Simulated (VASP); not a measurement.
Here is a VASP 6.6.1 calculation.

The input INCAR:

```
SYSTEM = Bi
PREC     = Accurate       ! precision mode
ENCUT    = 520            ! plane-wave cutoff, eV
EDIFF    = 1E-7           ! SCF threshold, eV
ISMEAR   = 0              ! smearing method
SIGMA    = 0.15           ! smearing width, eV
LREAL    = .FALSE.        ! projectors in reciprocal space
LASPH    = .TRUE.         ! aspherical terms in the spheres
NELM     = 100            ! most SCF steps
ALGO     = Fast           ! electronic algorithm
ISIF     = 2              ! what is computed and relaxed
LWAVE    = .FALSE.        ! write WAVECAR
LCHARG   = .FALSE.        ! write CHGCAR
GGA      = PS             ! functional
NBANDS   = 22             ! bands
```

KPOINTS

```
Automatic mesh
0
G
  12 12 12
  0 0 0
```

The input POSCAR:

```
Bi
1.0
    2.2729996784      1.3123169762      3.9540000000
   -2.2729996784      1.3123169762      3.9540000000
    0.0000000000     -2.6246339523      3.9540000000
Bi
2
Direct
    0.2338900000      0.2338900000      0.2338900000
    0.7661100000      0.7661100000      0.7661100000
```

Potentials or basis: VASP PAW PBE potentials, release 64 (Bi_d).

Command:

```sh
$ cat potpaw_PBE.64/Bi_d/POTCAR > POTCAR
$ mpirun -np 1 vasp_std > vasp.out
```

(1) What does it give for the largest force?

(2) Estimate the band gap on the k mesh.

(3) Predict the pressure.

## Answers

(1) 0.129 eV/Å.

(2) zero (bands 15 and 16 overlap by 0.23 eV).

(3) -0.7 GPa.

Caveat: the PAW data sets were made with another functional, which shifts forces and pressure a little; spin-orbit coupling is left out, which moves the levels of the heavy elements.

The PBEsol single point behind this (2 atoms in its input) took 9.5 min of wall time on one MPI rank of Intel Xeon Platinum 8488C (Sapphire Rapids). The host was shared, so the time is rough.
